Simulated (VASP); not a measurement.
A run of VASP 6.6.1 is set up as follows.

Contents of INCAR:

```
PREC = Accurate
ENCUT = 400
EDIFF = 1E-6
ISMEAR = 0
SIGMA = 0.04
LREAL = False
LASPH = True
NELM = 120
ALGO = Normal
ISIF = 2
LWAVE = False
LCHARG = True
LDIPOL = True
IDIPOL = 3
DIPOL = 0.5 0.5 0.361
GGA = PE
IVDW = 12
LELF = True
LVHAR = True
LVACPOTAV = True
NBANDS = 18
GGA_COMPAT = False
NELMDL = -8
```

File KPOINTS:

```
regular mesh
0
Gamma
  12 12 1
```

File POSCAR:

```
TaS2
1.0
    3.3117447997      0.0000000000      0.0000000000
   -1.6558723999      2.8680551274      0.0000000000
    0.0000000000      0.0000000000     25.9000000000
S Ta
2 1
Direct
    0.6666666667      0.3333333333      0.3006683845
    0.6666666667      0.3333333333      0.4215652826
    0.3333333333      0.6666666667      0.3612132219
```

Potentials or basis: VASP PAW PBE potentials, release 64 (S, Ta_pv).

Command:

```bash
$ cat potpaw_PBE.64/S/POTCAR potpaw_PBE.64/Ta_pv/POTCAR > POTCAR
$ mpirun -np 1 vasp_std > vasp.out
```

(1) Estimate the largest force.

(2) Estimate the dispersion energy per atom.

(3) Predict the band gap on the k mesh.

Results:

(1) 0.075 eV/Å.

(2) -0.289 eV.

(3) zero (an odd number of electrons rules out a gap without spin polarisation).

Caveat: spin-orbit coupling is left out, which moves the levels of the heavy elements; an odd number of electrons without spin polarisation forces a metal; a magnetic or distorted state may lie lower.

Cost: the PBE+D3(BJ) single point behind this (3 atoms in its input) took 2.4 min on one MPI rank of Intel Xeon 8481C. The host was shared, so the time is rough.
